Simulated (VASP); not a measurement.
**Cr: electric field gradients with PBE**

Crystal: Cr.

```
CELL_PARAMETERS angstrom
0.00000 1.82309 1.82309
1.82309 0.00000 1.82309
1.82309 1.82309 0.00000
ATOMIC_POSITIONS crystal
Cr 0.00000 0.00000 0.00000
```

This cell differs from its parent crystal: volume scaled by 1.02.

* Program: VASP 6.6.1
* Task: electric field gradients
* Functional: PBE
* Potentials or basis: VASP PAW PBE potentials, release 64 (Cr_pv)
* Cutoff: 520 eV
* k mesh: 20 × 20 × 20
* Occupations: fermi-dirac, width 0.05 eV
* Spin: collinear spin, ferromagnetic start
* Starting moments: [3.0] μB
* Dipole correction: no
* Further INCAR settings: ALGO = Normal; EDIFF = 1e-08; NBANDS = 16

- Pressure: -4.9 GPa
- Band gap on the k mesh: zero (filled and empty bands overlap)
- Net moment: 0.00 μB per cell
- Valence electrons inside the program's atomic spheres: Cr 10.97

Levels at points of the mesh, in eV from the Fermi level:
Spin up:
```
           k point  band 2  band 3  band 4  band 5  band 6  band 7  band 8  band 9  band 10  band 11
(0.00, 0.00, 0.00)  -42.40  -42.40   -7.43   -0.41   -0.41   -0.41    1.30    1.30     7.50    19.68
(0.50, 0.00, 0.00)  -42.50  -42.50   -3.82   -0.53   -0.53    0.79    2.46    2.46     7.49     9.14
(0.50, 0.50, 0.00)  -42.68  -42.68   -3.99   -3.17    2.43    2.76    2.76    3.61     7.50    12.11
```
Spin down:
```
           k point  band 4  band 5  band 6  band 7  band 8  band 9
(0.00, 0.00, 0.00)   -7.43   -0.41   -0.41   -0.41    1.30    1.30
(0.50, 0.00, 0.00)   -3.82   -0.53   -0.53    0.79    2.46    2.46
(0.50, 0.50, 0.00)   -3.99   -3.17    2.43    2.76    2.76    3.61
```

It took 63 s on 1 thread of Intel Xeon 6975P-C, on a shared host, peak memory 0.19 GiB.

Caveat: the starting moments collapsed, and a magnetic state may lie lower; without QUAD_EFG the Cq values of the log hold for a quadrupole moment of 1 mb, not for the nuclei.
